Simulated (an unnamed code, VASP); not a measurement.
# Two plane-wave programs on InGaAs

```
In As Ga
1.0
     4.33535    0.00000    0.00000
    -2.16768    3.75453    0.00000
     0.00000    0.00000   17.66953
In As Ga
1 1 1
Direct
  0.33333 0.66667 0.26427
  0.66667 0.33333 0.22638
  0.77778 0.22222 0.42217
```

Alike in both runs: task single point; functional PBE; dispersion D3(BJ); k mesh 6 × 6 × 1; occupations gaussian, width 0.05 eV; collinear spin.

```csv
,VASP,unnamed code
version,VASP 6.6.1,unnamed code
potentials or method,"VASP PAW PBE potentials, release 64 (In_d, As, Ga_d)","scalar-relativistic, plane waves, PAW"
plane-wave cutoff (eV),400,420
valence electrons in the cell,31,41
```

```csv
,VASP,unnamed code,unnamed code less VASP
gap on the k mesh at the Fermi level (eV),none,none,-
rms of the force components (eV/Å),0.324,0.324,+0.0004
net moment per atom (μB),0.00,0.00,0.000
```

Atom by atom the forces differ by 0.001 eV/Å (rms over components). A gap of «none» marks a metal or a gap that the smearing closes. VASP's potentials hold 31 valence electrons a cell and the unnamed code's 41, so a difference there can come from the potentials and not from the codes. The unnamed code's warnings: seeded moment not kept, stability check not made.

Time and hardware:

- unnamed code: 33 s of wall time on 1 thread of an Arm Neoverse V2, started by `dft run input.yaml --threads 1 --pin off --max-ram 3072MiB --backend cpu --events-out ev --progress --plain --runs-dir out`.

Each time is that of a single run on a shared host, so it is rough. A time includes anything else that the run computed. The unnamed code was a development build.
